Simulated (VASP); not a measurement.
# Ga2O3 (C2/m) in VASP: single point with LDA

Aim: the single point of Ga2O3 with LDA.

Everything below comes from runs of VASP 6.6.1. Logs are shortened: lines on timing, memory, paths and dates and some standing lists are left out, and cuts for length are marked.

### 1 The cell of the first run

Symmetry: C2/m, No. 12, monoclinic system. Conventional cell: a = 12.134 Å, b = 3.016 Å, c = 5.750 Å, α = 90.00°, β = 103.74°, γ = 90.00°. Within 2.4 Å of Ga (site symmetry m) lie 4 O at 1.82 to 1.85 Å. Within 2.5 Å of Ga (site symmetry m) lie 6 O at 1.92 to 2.05 Å. O (site symmetry m) has 3 Ga at 1.82 to 1.93 Å within 2.4 Å. O (site symmetry m) has 4 Ga at 1.85 to 2.05 Å and 3 O at 2.58 to 2.63 Å within 2.7 Å. O (site symmetry m) has 3 Ga at 1.82 to 1.92 Å within 2.4 Å.

### 2 Single point, LDA

Input file INCAR:

```
SYSTEM = Ga2O3
PREC = Accurate ; ENCUT = 520
EDIFF = 1E-6 ; ISMEAR = 0
SIGMA = 0.01 ; LREAL = .FALSE.
LASPH = .TRUE. ; NELM = 80
ALGO = Normal ; ISIF = 2
LWAVE = .FALSE. ; LCHARG = .FALSE.
NBANDS = 55
```

Input file KPOINTS:

```
regular mesh
0
G
  6 6 6
  0 0 0
```

Input file POSCAR:

```
Ga2O3
1.0
    6.0668085326     -1.5078619375      0.0058688120
    6.0668085326      1.5078619375      0.0058688120
   -1.3714569833      0.0000000000      5.5844255713
Ga O
4 6
Direct
    0.0906821362      0.0906821362      0.7950407591
    0.9093178638      0.9093178638      0.2049592409
    0.6588763272      0.6588763272      0.3142567002
    0.3411236728      0.3411236728      0.6857432998
    0.1656696190      0.1656696190      0.1092919674
    0.8343303810      0.8343303810      0.8907080326
    0.1730859040      0.1730859040      0.5622224558
    0.8269140960      0.8269140960      0.4377775442
    0.4964055002      0.4964055002      0.2557882917
    0.5035944998      0.5035944998      0.7442117083
```

Potentials or basis: VASP PAW LDA potentials, release 64 (Ga_d, O).

The run is started by

```console
cat potpaw_LDA.64/Ga_d/POTCAR potpaw_LDA.64/O/POTCAR > POTCAR
mpirun -np 1 vasp_std > vasp.out
```

OUTCAR:

```text
SYSTEM = Ga2O3
   PREC = Accurate
   ENCUT = 520
   EDIFF = 1E-6
   ISMEAR = 0
   LREAL = .FALSE.
   LASPH = .TRUE.
   NELM = 80
   ISIF = 2

 ion  position               nearest neighbor table
   1  0.091  0.091  0.795-   5 1.82  10 1.82  10 1.82   7 1.85
   2  0.909  0.909  0.205-   6 1.82   9 1.82   9 1.82   8 1.85
   3  0.659  0.659  0.314-   9 1.92   5 1.93   5 1.93   8 1.99   7 2.05   7 2.05
   4  0.341  0.341  0.686-  10 1.92   6 1.93   6 1.93   7 1.99   8 2.05   8 2.05
   5  0.166  0.166  0.109-   1 1.82   3 1.93   3 1.93
   6  0.834  0.834  0.891-   2 1.82   4 1.93   4 1.93
   7  0.173  0.173  0.562-   1 1.85   4 1.99   3 2.05   3 2.05
   8  0.827  0.827  0.438-   2 1.85   3 1.99   4 2.05   4 2.05
   9  0.496  0.496  0.256-   2 1.82   2 1.82   3 1.92
  10  0.504  0.504  0.744-   1 1.82   1 1.82   4 1.92

  LATTYP: Found a base centered monoclinic cell.
 ALAT       =    12.1336227425
 B/A-ratio  =     0.2485427427
 C/A-ratio  =     0.4739199172
 COS(beta)  =    -0.2375595387

  Lattice vectors:

 A1 = (   6.0668085326,  -1.5078619375,   0.0058688120)
 A2 = (   6.0668085326,   1.5078619375,   0.0058688120)
 A3 = (  -1.3714569833,   0.0000000000,   5.5844255713)

Analysis of symmetry for initial positions (statically):
=====================================================================
 Subroutine PRICEL returns:
 Original cell was already a primitive cell.

 Routine SETGRP: Setting up the symmetry group for a
 base centered monoclinic supercell.

 Subroutine GETGRP returns: Found  4 space group operations
 (whereof  4 operations were pure point group operations)
 out of a pool of  4 trial point group operations.

The static configuration has the point symmetry C_2h.

Analysis of symmetry for dynamics (positions and initial velocities):
=====================================================================
 Subroutine PRICEL returns:
 Original cell was already a primitive cell.

 Routine SETGRP: Setting up the symmetry group for a
 base centered monoclinic supercell.

 Subroutine GETGRP returns: Found  4 space group operations
 (whereof  4 operations were pure point group operations)
 out of a pool of  4 trial point group operations.

The dynamic configuration has the point symmetry C_2h.

 Subroutine INISYM returns: Found  4 space group operations
 (whereof  4 operations are pure point group operations),
 and found     1 'primitive' translations

----------------------------------------------------------------------------------------

                                     Primitive cell

  volume of cell :     102.1959

  direct lattice vectors                    reciprocal lattice vectors
     6.066808533 -1.507861937  0.005868812     0.082396080 -0.331595345  0.020235327
     6.066808533  1.507861937  0.005868812     0.082396080  0.331595345  0.020235327
    -1.371456983  0.000000000  5.584425571    -0.000173184  0.000000000  0.179026916

  length of vectors
     6.251387673  6.251387673  5.750365486     0.342277746  0.342277746  0.179026999

  position of ions in fractional coordinates (direct lattice)
     0.090682136  0.090682136  0.795040759
     0.909317864  0.909317864  0.204959241
     0.658876327  0.658876327  0.314256700
     0.341123673  0.341123673  0.685743300
     0.165669619  0.165669619  0.109291967
     0.834330381  0.834330381  0.890708033
     0.173085904  0.173085904  0.562222456
     0.826914096  0.826914096  0.437777544
     0.496405500  0.496405500  0.255788292
     0.503594500  0.503594500  0.744211708

  ion indices of the primitive-cell ions
   primitive index   ion index
                 1           1
                 2           2
                 3           3
                 4           4
                 5           5
                 6           6
                 7           7
                 8           8
                 9           9
                10          10

----------------------------------------------------------------------------------------

 KPOINTS: regular mesh

Automatic generation of k-mesh.
 Grid dimensions read from file:
 generate k-points for:    6    6    6

 Generating k-lattice:

  Cartesian coordinates                     Fractional coordinates (reciprocal lattice)
     0.013732680 -0.055265891  0.003372555     0.166666667  0.000000000 -0.000000000
     0.013732680  0.055265891  0.003372555     0.000000000  0.166666667 -0.000000000
    -0.000028864  0.000000000  0.029837819     0.000000000  0.000000000  0.166666667

  Length of vectors
     0.057046291  0.057046291  0.029837833

  Shift w.r.t. Gamma in fractional coordinates (k-lattice)
     0.000000000  0.000000000  0.000000000

 Subroutine IBZKPT returns following result:
 ===========================================

 Found     68 irreducible k-points:

 Following reciprocal coordinates:
            Coordinates               Weight
  0.000000  0.000000  0.000000      1.000000
  0.166667 -0.000000  0.000000      4.000000
  0.333333  0.000000  0.000000      4.000000
  0.500000 -0.000000  0.000000      2.000000
  0.166667  0.166667  0.000000      2.000000
  0.333333  0.166667  0.000000      4.000000
[... 16 lines left out ...]
 -0.333333  0.166667  0.166667      4.000000
 -0.166667  0.166667  0.166667      4.000000
 [... further k-points ...]
   k-points           NKPTS =     68   k-points in BZ     NKDIM =     68   number of bands    NBANDS=     55
   number of dos      NEDOS =    301   number of ions     NIONS =     10
   total plane-waves  NPLWV = 110592
   dimension x,y,z NGX =    48 NGY =   48 NGZ =   48
   dimension x,y,z NGXF=    96 NGYF=   96 NGZF=   96
   ions per type =               4   6
   NGX,Y,Z   is equivalent  to a cutoff of  12.76, 12.76, 13.88 a.u.
   NGXF,Y,Z  is equivalent  to a cutoff of  25.53, 25.53, 27.75 a.u.
 SYSTEM =  Ga2O3
   PREC   = accura    normal or accurate (medium, high low for compatibility)
   ISTART =      0    job   : 0-new  1-cont  2-samecut
   ICHARG =      2    charge: 1-file 2-atom 10-const
   ISPIN  =      1    spin polarized calculation?
   LNONCOLLINEAR =      F non collinear calculations
   LSORBIT =      F    spin-orbit coupling
   LASPH  =      T    aspherical Exc in radial PAW
   ENCUT  =  520.0 eV  38.22 Ry    6.18 a.u.  11.62 11.62 10.69*2*pi/ulx,y,z
   NELM   =     80;   NELMIN=  2; NELMDL= -5     # of ELM steps
   EDIFF  = 0.1E-05   stopping-criterion for ELM
   LREAL  =      F    real-space projection
   EDIFFG = 0.1E-04   stopping-criterion for IOM
   NSW    =      0    number of steps for IOM
   IBRION =     -1    ionic relax: 0-MD 1-quasi-New 2-CG
   NFREE  =      0    steps in history (QN), initial steepest desc. (CG)
   ISIF   =      2    stress and relaxation
   ISYM   =      2    0-nonsym 1-usesym 2-fastsym
   POTIM  = 0.5000    time-step for ionic-motion
   TEBEG  =    0.0;   TEEND  =   0.0 temperature during run
   PSTRESS=    0.0 pullay stress
   NELECT =      88.0000    total number of electrons
   NUPDOWN=      -1.0000    fix difference up-down
   EMIN   =  10.00;   EMAX   =-10.00  energy-range for DOS
   EFERMI =   0.00;   METHOD = LEGACY
   ISMEAR =     0;   SIGMA  =   0.01  broadening in eV -4-tet -1-fermi 0-gaus
   EFERMI_NEDOS =   21; number of points for ismear=-14 and -15
   IALGO  =     38    algorithm
   IMIX   =      4    mixing-type and parameters
     AMIX     =   0.40;   BMIX     =  1.00
     AMIX_MAG =   1.60;   BMIX_MAG =  1.00
  volume/ion in A,a.u.               =      10.22        68.97
  Fermi-wavevector in a.u.,A,eV,Ry     =   1.557487  2.943224 33.004564  2.425767
  Thomas-Fermi vector in A             =   2.661130
   LORBIT       =      0    0 simple, 1 ext, 2 COOP (PROOUT), +10 PAW based schemes
   GGA     = CA    functional components
   LHFCALC =     F    Hartree Fock is set to
   AEXX    =    0.0000 exact exchange contribution
   IVDW    =     0    specifies the selected vdW correction
   LEPSILON=     F    determine dielectric tensor
   LRPA    =     F    only Hartree local field effects (RPA)
 non-spin polarized calculation
 Gauss-broadening in eV      SIGMA  =   0.01
  energy-cutoff  :      520.00
  volume of cell :      102.20
 maximum number of plane-waves:      2775
 NGX is ok and might be reduce to    48

 number of electron      88.0000016 magnetization

 Free energy of the ion-electron system (eV)
  ---------------------------------------------------
  ext. energy  EPLUGINS =         0.00000000
  ---------------------------------------------------
  free energy    TOTEN  =       -68.22547643 eV

  energy without entropy =      -68.22547643  energy(sigma->0) =      -68.22547643

 E-fermi :   3.9079     XC(G=0): -12.3389

 val. band max:        3.8343028040   @ k =   0.5000   0.5000   0.5000
 cond. band min:       6.3604353721   @ k =   0.0000   0.0000   0.0000
 fundamental gap:      2.5261325682
 Fermi energy:         3.9078559216

 k-point     1 :       0.0000    0.0000    0.0000
  band No.  band energies     occupation
      1     -15.0710      2.00000
      2     -13.7763      2.00000
      3     -13.7617      2.00000
      4     -13.6584      2.00000
      5     -13.1296      2.00000
      6     -13.1259      2.00000
[... 47 lines left out ...]
     54      16.1246      0.00000
     55      16.4575      0.00000

 k-point     2 :       0.1667   -0.0000    0.0000
  band No.  band energies     occupation
      1     -14.8415      2.00000
      2     -13.7588      2.00000
      3     -13.6884      2.00000
      4     -13.5147      2.00000
      5     -13.1397      2.00000
      6     -13.1285      2.00000
[... 47 lines left out ...]
     54      14.9493      0.00000
     55      15.0073      0.00000
[... 1216 lines left out ...]
     54      15.4550      0.00000
     55      15.7985      0.00000

 k-point    24 :      -0.1667    0.1667    0.1667
  band No.  band energies     occupation
      1     -14.2767      2.00000
      2     -13.6089      2.00000
      3     -13.5481      2.00000
      4     -13.3980      2.00000
      5     -13.1789      2.00000
      6     -13.1167      2.00000
[... 47 lines left out ...]
     54      15.0108      0.00000
     55      15.4872      0.00000

 [... further k-points ...]

------------------------ aborting loop because EDIFF is reached ----------------------------------------

  FORCE on cell =-STRESS in cart. coord.  units (eV):
  Direction    XX          YY          ZZ          XY          YZ          ZX
  --------------------------------------------------------------------------------------
  -------------------------------------------------------------------------------------
  Total        1.0811957      1.3419395      1.1846360      0.0000000      0.0000000      0.0289020
  in kB       16.9504555     21.0382679     18.5721409      0.0000000      0.0000000      0.4531106
  external PRESSURE =      18.8536214 kB  Pullay stress =       0.0000000 kB

 VOLUME and BASIS-vectors are now :
 -----------------------------------------------------------------------------
  energy-cutoff  :      520.00
  volume of cell :      102.20
      direct lattice vectors                 reciprocal lattice vectors
     6.066808533 -1.507861937  0.005868812     0.082396080 -0.331595345  0.020235327
     6.066808533  1.507861937  0.005868812     0.082396080  0.331595345  0.020235327
    -1.371456983  0.000000000  5.584425571    -0.000173184  0.000000000  0.179026916

 POSITION                                       TOTAL-FORCE (eV/Angst)
 -----------------------------------------------------------------------------------
      0.00994      0.00000      4.44091         0.029694      0.000000     -0.007376
     10.75222      0.00000      1.15525        -0.029694      0.000000      0.007376
      7.56356      0.00000      1.76268        -0.003681      0.000000      0.030354
      3.19860      0.00000      3.83349         0.003681      0.000000     -0.030354
      1.86028      0.00000      0.61228         0.059982      0.000000      0.030891
      8.90188      0.00000      4.98389        -0.059982      0.000000     -0.030891
      1.32909      0.00000      3.14172         0.016760      0.000000     -0.045374
      9.43307      0.00000      2.45444        -0.016760      0.000000      0.045374
      5.67239      0.00000      1.43426         0.070352      0.000000      0.027599
      5.08977      0.00000      4.16191        -0.070352      0.000000     -0.027599
 -----------------------------------------------------------------------------------
    total drift:                                0.000000     -0.000000     -0.000000

  FREE ENERGIE OF THE ION-ELECTRON SYSTEM (eV)
  ---------------------------------------------------
  free  energy   TOTEN  =       -68.2254764274 eV

  energy  without entropy=      -68.2254764274  energy(sigma->0) =      -68.22547643
```

It took 12 min on 1 thread of Intel Xeon (Emerald Rapids), shared host; peak memory 0.44 GiB.

Results:

| Quantity | Value |
| --- | --- |
| Free energy | -68.2255 eV |
| Pressure | 1.9 GPa |
| Largest force | 0.076 eV/Å |
| Band gap on the k mesh | 2.53 eV |

Forces in eV/Å, atoms in the order of the input:
```
Ga   0.030  0.000 -0.007
Ga  -0.030  0.000  0.007
Ga  -0.004  0.000  0.030
Ga   0.004  0.000 -0.030
O    0.060  0.000  0.031
O   -0.060  0.000 -0.031
O    0.017  0.000 -0.045
O   -0.017  0.000  0.045
O    0.070  0.000  0.028
O   -0.070  0.000 -0.028
```

Stress tensor (GPa, compression positive):
```
1.70 0.00 0.05
0.00 2.10 0.00
0.05 0.00 1.86
```

Levels at points of the mesh, in eV from the valence-band top:
```csv
k point,band 40,band 41,band 42,band 43,band 44,band 45,band 46,band 47,band 48,band 49
"(0.00, 0.00, 0.00)",-0.68,-0.68,-0.50,-0.28,0.00,2.53,5.70,6.65,6.83,7.72
"(0.50, 0.00, 0.00)",-1.33,-0.77,-0.74,-0.46,-0.11,5.60,6.57,7.30,7.50,8.02
"(0.50, 0.50, 0.00)",-1.14,-0.68,-0.67,-0.41,-0.15,4.65,4.93,5.69,6.64,7.95
"(0.00, 0.00, 0.50)",-1.45,-0.71,-0.65,-0.48,-0.29,4.89,4.97,6.82,7.22,7.71
"(0.50, 0.00, 0.50)",-1.28,-1.14,-1.11,-0.76,-0.68,6.94,6.97,7.85,8.02,8.45
"(0.50, 0.50, 0.50)",-0.72,-0.66,-0.60,-0.60,0.00,5.30,5.37,6.34,6.62,6.90
```
